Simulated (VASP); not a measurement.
# NbAl (P-6m2) in VASP: notebook

Runs on NbAl. Level: PBE. Tasks: single point.

Program: VASP 6.6.1. These are calculated values, not measurements. Logs are shortened: lines on timing, memory, paths and dates and some standing lists are left out, and cuts for length are marked.

**1. The cell of the first run**

The structure is hexagonal, space group P-6m2 (No. 187). Conventional cell: a = 2.799 Å, b = 2.799 Å, c = 4.215 Å, α = 90.00°, β = 90.00°, γ = 120.00°. Al (site symmetry -6m2) has 6 Nb at 2.66 Å and 6 Al at 2.80 Å within 3.5 Å. Within 3.5 Å of Nb (site symmetry -6m2) lie 6 Al at 2.66 Å and 6 Nb at 2.80 Å.

**2. Single point, PBE (Sc replaced by Al, lengths x 0.912, strained)**

Input file INCAR:

```
SYSTEM = NbAl
ALGO = Normal
EDIFF = 1E-6
ENCUT = 500
GGA = PE
GGA_COMPAT = .FALSE.
ISIF = 2
ISMEAR = 0
LASPH = .TRUE.
LCHARG = .FALSE.
LREAL = .FALSE.
LWAVE = .FALSE.
NBANDS = 15
NELM = 120
PREC = Accurate
SIGMA = 0.1
```

Input file KPOINTS:

```
k-points
0
G
  18 18 10
  0 0 0
```

Input file POSCAR:

```
NbAl
1.0
    2.7989534763      0.0000000000      0.0000000000
   -1.3994767381      2.4239648144      0.0000000000
    0.0000000000      0.0000000000      4.2146317518
Al Nb
1 1
Direct
    0.0000000000      0.0000000000      0.0000000000
    0.3333333300      0.6666666700      0.5000000000
```

Potentials or basis: VASP PAW PBE potentials, release 64 (Al, Nb_sv).

Command:

```console
$ cat potpaw_PBE.64/Al/POTCAR potpaw_PBE.64/Nb_sv/POTCAR > POTCAR
$ mpirun -np 1 vasp_std > vasp.out
```

OUTCAR:

```text
SYSTEM = NbAl
   EDIFF = 1E-6
   ENCUT = 500
   GGA = PE
   ISIF = 2
   ISMEAR = 0
   LASPH = .TRUE.
   LREAL = .FALSE.
   NELM = 120
   PREC = Accurate

 ion  position               nearest neighbor table
   1  0.000  0.000  0.000-   2 2.66   2 2.66   2 2.66   2 2.66   2 2.66   2 2.66
   2  0.333  0.667  0.500-   1 2.66   1 2.66   1 2.66   1 2.66   1 2.66   1 2.66

  LATTYP: Found a hexagonal cell.
 ALAT       =     2.7989534763
 C/A-ratio  =     1.5057884268

  Lattice vectors:

 A1 = (   2.7989534763,   0.0000000000,   0.0000000000)
 A2 = (  -1.3994767381,   2.4239648144,   0.0000000000)
 A3 = (   0.0000000000,   0.0000000000,   4.2146317518)

Analysis of symmetry for initial positions (statically):
=====================================================================
 Subroutine PRICEL returns:
 Original cell was already a primitive cell.

 Routine SETGRP: Setting up the symmetry group for a
 hexagonal supercell.

 Subroutine GETGRP returns: Found 12 space group operations
 (whereof 12 operations were pure point group operations)
 out of a pool of 24 trial point group operations.

The static configuration has the point symmetry D_3h.

Analysis of symmetry for dynamics (positions and initial velocities):
=====================================================================
 Subroutine PRICEL returns:
 Original cell was already a primitive cell.

 Routine SETGRP: Setting up the symmetry group for a
 hexagonal supercell.

 Subroutine GETGRP returns: Found 12 space group operations
 (whereof 12 operations were pure point group operations)
 out of a pool of 24 trial point group operations.

The dynamic configuration has the point symmetry D_3h.

 Subroutine INISYM returns: Found 12 space group operations
 (whereof 12 operations are pure point group operations),
 and found     1 'primitive' translations

----------------------------------------------------------------------------------------

                                     Primitive cell

  volume of cell :      28.5944

  direct lattice vectors                    reciprocal lattice vectors
     2.798953476  0.000000000  0.000000000     0.357276392  0.206273621  0.000000000
    -1.399476738  2.423964814  0.000000000     0.000000000  0.412547242  0.000000000
     0.000000000  0.000000000  4.214631752     0.000000000  0.000000000  0.237268653

  length of vectors
     2.798953476  2.798953476  4.214631752     0.412547242  0.412547242  0.237268653

  position of ions in fractional coordinates (direct lattice)
     0.000000000  0.000000000  0.000000000
     0.333333330  0.666666670  0.500000000

  ion indices of the primitive-cell ions
   primitive index   ion index
                 1           1
                 2           2

----------------------------------------------------------------------------------------

 KPOINTS: k-points

Automatic generation of k-mesh.
 Grid dimensions read from file:
 generate k-points for:   18   18   10

 Generating k-lattice:

  Cartesian coordinates                     Fractional coordinates (reciprocal lattice)
     0.019848688  0.011459646  0.000000000     0.055555556  0.000000000  0.000000000
     0.000000000  0.022919291  0.000000000     0.000000000  0.055555556  0.000000000
     0.000000000  0.000000000  0.023726865     0.000000000  0.000000000  0.100000000

  Length of vectors
     0.022919291  0.022919291  0.023726865

  Shift w.r.t. Gamma in fractional coordinates (k-lattice)
     0.000000000  0.000000000  0.000000000

 Subroutine IBZKPT returns following result:
 ===========================================

 Found    222 irreducible k-points:

 Following reciprocal coordinates:
            Coordinates               Weight
  0.000000  0.000000  0.000000      1.000000
  0.055556  0.000000  0.000000      6.000000
  0.111111  0.000000  0.000000      6.000000
  0.166667  0.000000  0.000000      6.000000
  0.222222  0.000000  0.000000      6.000000
  0.277778  0.000000  0.000000      6.000000
[... 16 lines left out ...]
  0.333333  0.111111  0.000000     12.000000
  0.388889  0.111111  0.000000     12.000000
 [... further k-points ...]
   k-points           NKPTS =    222   k-points in BZ     NKDIM =    222   number of bands    NBANDS=     15
   number of dos      NEDOS =    301   number of ions     NIONS =      2
   total plane-waves  NPLWV =  12800
   dimension x,y,z NGX =    20 NGY =   20 NGZ =   32
   dimension x,y,z NGXF=    40 NGYF=   40 NGZF=   64
   ions per type =               1   1
   NGX,Y,Z   is equivalent  to a cutoff of  11.88, 11.88, 12.62 a.u.
   NGXF,Y,Z  is equivalent  to a cutoff of  23.76, 23.76, 25.24 a.u.
 SYSTEM =  NbAl
   PREC   = accura    normal or accurate (medium, high low for compatibility)
   ISTART =      0    job   : 0-new  1-cont  2-samecut
   ICHARG =      2    charge: 1-file 2-atom 10-const
   ISPIN  =      1    spin polarized calculation?
   LNONCOLLINEAR =      F non collinear calculations
   LSORBIT =      F    spin-orbit coupling
   LASPH  =      T    aspherical Exc in radial PAW
   ENCUT  =  500.0 eV  36.75 Ry    6.06 a.u.   5.10  5.10  7.68*2*pi/ulx,y,z
   NELM   =    120;   NELMIN=  2; NELMDL= -5     # of ELM steps
   EDIFF  = 0.1E-05   stopping-criterion for ELM
   LREAL  =      F    real-space projection
   EDIFFG = 0.1E-04   stopping-criterion for IOM
   NSW    =      0    number of steps for IOM
   IBRION =     -1    ionic relax: 0-MD 1-quasi-New 2-CG
   NFREE  =      0    steps in history (QN), initial steepest desc. (CG)
   ISIF   =      2    stress and relaxation
   ISYM   =      2    0-nonsym 1-usesym 2-fastsym
   POTIM  = 0.5000    time-step for ionic-motion
   TEBEG  =    0.0;   TEEND  =   0.0 temperature during run
   PSTRESS=    0.0 pullay stress
   NELECT =      16.0000    total number of electrons
   NUPDOWN=      -1.0000    fix difference up-down
   EMIN   =  10.00;   EMAX   =-10.00  energy-range for DOS
   EFERMI =   0.00;   METHOD = LEGACY
   ISMEAR =     0;   SIGMA  =   0.10  broadening in eV -4-tet -1-fermi 0-gaus
   EFERMI_NEDOS =   21; number of points for ismear=-14 and -15
   IALGO  =     38    algorithm
   IMIX   =      4    mixing-type and parameters
     AMIX     =   0.40;   BMIX     =  1.00
     AMIX_MAG =   1.60;   BMIX_MAG =  1.00
  volume/ion in A,a.u.               =      14.30        96.48
  Fermi-wavevector in a.u.,A,eV,Ry     =   1.349028  2.549293 24.760922  1.819876
  Thomas-Fermi vector in A             =   2.476648
   LORBIT       =      0    0 simple, 1 ext, 2 COOP (PROOUT), +10 PAW based schemes
   GGA     = PE    functional components
   LHFCALC =     F    Hartree Fock is set to
   AEXX    =    0.0000 exact exchange contribution
   IVDW    =     0    specifies the selected vdW correction
   LEPSILON=     F    determine dielectric tensor
   LRPA    =     F    only Hartree local field effects (RPA)
 non-spin polarized calculation
 Gauss-broadening in eV      SIGMA  =   0.10
  energy-cutoff  :      500.00
  volume of cell :       28.59
 maximum number of plane-waves:       740
   NGX = 11   NGY = 11   NGZ = 15

 number of electron      16.0000002 magnetization

 Free energy of the ion-electron system (eV)
  ---------------------------------------------------
  ext. energy  EPLUGINS =         0.00000000
  ---------------------------------------------------
  free energy    TOTEN  =       -13.64384831 eV

  energy without entropy =      -13.63988151  energy(sigma->0) =      -13.64186491

 E-fermi :  11.8332     XC(G=0): -12.2714

 val. band max:       11.8194068080   @ k =   0.3333   0.1667   0.5000
 cond. band min:      11.8504371402   @ k =   0.1667   0.1667   0.5000
 fundamental gap:      0.0310303322
 Fermi energy:        11.8331580686

 k-point     1 :       0.0000    0.0000    0.0000
  band No.  band energies     occupation
      1     -42.4221      2.00000
      2     -18.7549      2.00000
      3     -17.6058      2.00000
      4     -17.6058      2.00000
      5       2.0363      2.00000
      6       8.3167      2.00000
      7      11.2667      2.00000
      8      12.4447      0.00000
      9      12.4447      0.00000
     10      15.3749      0.00000
     11      15.3749      0.00000
     12      18.9940      0.00000
     13      24.1075      0.00000
     14      24.5786      0.00000
     15      24.5786      0.00000

 k-point     2 :       0.0556    0.0000    0.0000
  band No.  band energies     occupation
      1     -42.4141      2.00000
      2     -18.7462      2.00000
      3     -17.6595      2.00000
      4     -17.6175      2.00000
      5       2.1231      2.00000
      6       8.4353      2.00000
      7      11.1362      2.00000
      8      12.2931      0.00000
      9      12.5590      0.00000
     10      15.3199      0.00000
     11      15.4873      0.00000
     12      19.0067      0.00000
     13      23.6373      0.00000
     14      24.1218      0.00000
     15      24.3653      0.00000

 k-point     3 :       0.1111    0.0000    0.0000
  band No.  band energies     occupation
      1     -42.3908      2.00000
      2     -18.7212      2.00000
      3     -17.8124      2.00000
      4     -17.6510      2.00000
      5       2.3792      2.00000
      6       8.7654      2.00000
      7      10.7944      2.00000
      8      11.9098      0.27837
      9      12.8973      0.00000
     10      15.1660      0.00000
     11      15.7750      0.00000
     12      18.9910      0.00000
     13      22.0942      0.00000
     14      23.3261      0.00000
     15      24.8637      0.00000
[... 343 lines left out ...]
 k-point    23 :       0.3333    0.1111    0.0000
  band No.  band energies     occupation
      1     -42.1708      2.00000
      2     -19.0272      2.00000
      3     -18.4844      2.00000
      4     -18.0563      2.00000
      5       5.8995      2.00000
      6       8.8087      2.00000
      7       9.0858      2.00000
      8      10.7149      2.00000
      9      13.1152      0.00000
     10      15.5371      0.00000
     11      17.7060      0.00000
     12      18.0465      0.00000
     13      19.2965      0.00000
     14      20.7911      0.00000
     15      24.5807      0.00000

 k-point    24 :       0.3889    0.1111    0.0000
  band No.  band energies     occupation
      1     -42.1479      2.00000
      2     -19.1423      2.00000
      3     -18.4597      2.00000
      4     -18.0975      2.00000
      5       6.7120      2.00000
      6       8.6611      2.00000
      7       8.9290      2.00000
      8       9.9332      2.00000
      9      12.9209      0.00000
     10      16.1676      0.00000
     11      17.7446      0.00000
     12      18.1996      0.00000
     13      19.2995      0.00000
     14      21.1591      0.00000
     15      24.7818      0.00000

 [... further k-points ...]

------------------------ aborting loop because EDIFF is reached ----------------------------------------

  FORCE on cell =-STRESS in cart. coord.  units (eV):
  Direction    XX          YY          ZZ          XY          YZ          ZX
  --------------------------------------------------------------------------------------
  -------------------------------------------------------------------------------------
  Total        6.0578004      6.0578004      9.0196379      0.0000000     -0.0000000      0.0000000
  in kB      339.4250720    339.4250719    505.3800075      0.0000000     -0.0000000      0.0000000
  external PRESSURE =     394.7433838 kB  Pullay stress =       0.0000000 kB

 VOLUME and BASIS-vectors are now :
 -----------------------------------------------------------------------------
  energy-cutoff  :      500.00
  volume of cell :       28.59
      direct lattice vectors                 reciprocal lattice vectors
     2.798953476  0.000000000  0.000000000     0.357276392  0.206273621  0.000000000
    -1.399476738  2.423964814  0.000000000     0.000000000  0.412547242  0.000000000
     0.000000000  0.000000000  4.214631752     0.000000000  0.000000000  0.237268653

 POSITION                                       TOTAL-FORCE (eV/Angst)
 -----------------------------------------------------------------------------------
      0.00000      0.00000      0.00000         0.000000      0.000000      0.000000
     -0.00000      1.61598      2.10732        -0.000000      0.000000      0.000000
 -----------------------------------------------------------------------------------
    total drift:                                0.000025     -0.000014      0.000000

  FREE ENERGIE OF THE ION-ELECTRON SYSTEM (eV)
  ---------------------------------------------------
  free  energy   TOTEN  =       -13.6438483099 eV

  energy  without entropy=      -13.6398815131  energy(sigma->0) =      -13.64186491
```

It took 68 s on 1 thread of Intel Xeon 8481C, shared host; peak memory 0.21 GiB.

Results:

```
Free energy            : -13.6438 eV
Pressure               : 39.5 GPa
Band gap on the k mesh : zero (bands 8 and 9 overlap by 2.45 eV)
```

Caveat: the cell differs from its parent crystal (Sc replaced by Al, lengths x 0.912, strained); the stress differs along the axes, from 34 to 51 GPa.

[end of part 1 of 2]

The gap in the log of VASP goes by the Fermi energy; the results here count the filled bands.